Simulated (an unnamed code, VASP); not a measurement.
**Ga27P27H: VASP beside the unnamed code**

```xyz
55
Lattice="0.0000 8.1758 8.1758 8.1758 0.0000 8.1758 8.1758 8.1758 0.0000" Properties=species:S:1:pos:R:3 pbc="T T T"
Ga    0.0086    0.0227   -0.0288
Ga    2.7203    2.7124    0.0126
Ga    5.4512    5.4574   -0.0138
Ga    2.6878   -0.0247    2.7496
Ga    5.4260    2.7123    2.7172
Ga    8.1178    5.4042    2.6375
Ga    5.4663    0.0226    5.4294
Ga    8.1890    2.7562    5.4245
Ga   10.9738    5.4040    5.4968
Ga    0.0087    2.7538    2.7024
Ga    2.7361    5.4694    2.7026
Ga    5.4557    8.1954    2.7055
Ga    2.7369    2.7536    5.4295
Ga    5.4708    5.4761    5.4247
Ga    8.1180    8.2629    5.4965
Ga    5.4635    2.7496    8.1512
Ga    8.1889    5.4762    8.1446
Ga   10.9092    8.1956    8.1593
Ga    0.0068    5.4689    5.4320
Ga    2.7362    8.1982    5.4314
Ga    5.4512   10.9146    5.4434
Ga    2.7369    5.4713    8.1471
Ga    5.4260    8.1835    8.1884
Ga    8.1712   10.9142    8.1623
Ga    5.4663    5.4713   10.8782
Ga    8.1829    8.1980   10.8785
Ga   10.9092   10.9172   10.8810
P     1.3598    1.3480    1.3770
P     4.0873    4.0877    1.3508
P     6.8098    6.8398    1.3225
P     4.0611    1.3477    4.0774
P     6.7903    4.0768    4.0654
P     9.2297    6.5172    4.3831
P     6.8270    1.3913    6.7865
P     9.5472    4.0761    6.8246
P    12.2903    6.8397    6.8037
P     1.3710    4.1113    4.0679
P     4.0972    6.8344    4.0664
P     6.8098    9.5783    4.0611
P     4.1059    4.1140    6.7866
P     6.7903    6.8354    6.8239
P     9.5540    9.5780    6.8041
P     6.8270    4.1142    9.5096
P     9.5480    6.8344    9.5175
P    12.2759    9.5617    9.5149
P     1.3710    6.8329    6.7895
P     4.0873    9.5500    6.8131
P     6.8177   12.2800    6.7965
P     4.0611    6.8233    9.5531
P     6.8018    9.5498    9.5267
P     9.5541   12.2724    9.4985
P     6.8246    6.8328   12.2437
P     9.5480    9.5589   12.2421
P    12.2903   12.2729   12.2369
H     8.3711    5.6602    5.2402
```

Alike in both runs: task single point; functional PBE; k mesh 1 × 1 × 1; occupations gaussian, width 0.05 eV; collinear spin.

```csv
,VASP,unnamed code
version,VASP 6.6.1,unnamed code
potentials or method,"VASP PAW PBE potentials, release 64 (Ga_d, P, H)","scalar-relativistic, plane waves, PAW"
plane-wave cutoff (eV),520,420
valence electrons in the cell,487,487
```

```csv
,VASP,unnamed code,unnamed code less VASP
net moment per atom (μB),0.02,0.02,0.000
size of the moment on the site where the two differ most (μB),0.18,0.11,-0.071
```

Site moments also hang on the region over which each program counts them. The functional is the same, so the differences come from potentials, cutoffs and numerics. The unnamed code's warnings: moment headroom below auto, stability check not made.

The k mesh is coarse, so the values compare programs but aren't converged.

Run times:

- unnamed code: 16 s of wall time on 8 threads of an Arm Neoverse V2, started by `dft run input.yaml --threads 8 --pin off --max-ram 16384MiB --backend cpu --events-out ev --progress --plain --runs-dir out`.

Each time is that of a single run on a host shared with other jobs, which can slow it. A time includes anything else that the run computed. The unnamed code was a development build. These times show the scale of the cost.
